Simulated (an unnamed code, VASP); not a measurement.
**Rb: VASP beside the unnamed code**

```xyz
2
Lattice="0.0000 4.9317 4.9317 4.9317 0.0000 4.9317 4.9317 4.9317 0.0000" Properties=species:S:1:pos:R:3 pbc="T T T"
Rb   -1.2329   -1.2329   -1.2329
Rb    1.2329    1.2329    1.2329
```

Change from the starting cell: volume scaled by 0.85, LAPW.

Alike in both runs: task single point; functional PBE; k mesh 7 × 7 × 7; occupations fermi-dirac, width 0.08 eV; no spin polarisation.

|  | VASP | unnamed code |
| --- | --- | --- |
| version | VASP 6.6.1 | unnamed code |
| potentials or method | VASP PAW PBE potentials, release 64 (Rb_sv), cutoff 520 eV | all-electron LAPW, scalar-relativistic |

|  | VASP | unnamed code | unnamed code less VASP |
| --- | --- | --- | --- |
| pressure (GPa) | 0.2 | 0.2 | 0.00 |

The unnamed code ran all-electron here, and VASP with PAW potentials.

Time and hardware:

|  | VASP | unnamed code |
| --- | --- | --- |
| wall time | not given | 4 s |
| run on | 1 core | 1 thread |
| processor | Intel Xeon 6975P-C (Granite Rapids) | Arm Neoverse V1 |
| launch command | `mpirun -np 1 vasp_std > vasp.out` | `dft run input.yaml --threads 1 --pin off --max-ram 2048MiB --backend cpu --events-out ev --progress --plain --runs-dir out` |

Each time is that of a single run on a shared host, so it is rough. A time includes anything else that the run computed. The unnamed code was a development build. These times show the scale of the cost.
